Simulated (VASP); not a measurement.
## YbGe: single point with PBE

Crystal: YbGe.

```
Yb Ge
1.0
     0.00000    2.79228    2.79228
     2.79228    0.00000    2.79228
     2.79228    2.79228    0.00000
Yb Ge
1 1
Direct
  0.00000 0.00000 0.00000
  0.50000 0.50000 0.50000
```

| Quantity | Value |
| --- | --- |
| Program | VASP 6.6.1 |
| Task | single point |
| Functional | PBE |
| Potentials or basis | VASP PAW PBE potentials, release 64 (Yb, Ge_d) |
| Cutoff | 600 eV |
| k mesh | 7 × 7 × 7 |
| Occupations | fermi-dirac, width 0.1 eV |
| Spin | no spin polarisation |
| Dipole correction | no |
| Further INCAR settings | ALGO = Normal; EDIFF = 1e-06; NBANDS = 26 |

- Pressure: 8.4 GPa
- Band gap on the k mesh: zero (bands 19 and 20 overlap by 3.10 eV)

Levels at points of the mesh, in eV from the Fermi level:
| k point | band 17 | band 18 | band 19 | band 20 | band 21 | band 22 |
| --- | --- | --- | --- | --- | --- | --- |
| (0.00, 0.00, 0.00) | -0.50 | 2.75 | 2.75 | 2.75 | 3.09 | 3.09 |

It took 94 s on 1 thread of Intel(R) Xeon(R) Processor (Emerald Rapids), on a shared host, peak memory 0.2 GiB.

Caveat: the cell stands under pressure; spin-orbit coupling is left out, which moves the levels of the heavy elements. Spin polarisation is off, so any magnetic state and its effect on volume and gap are missing.
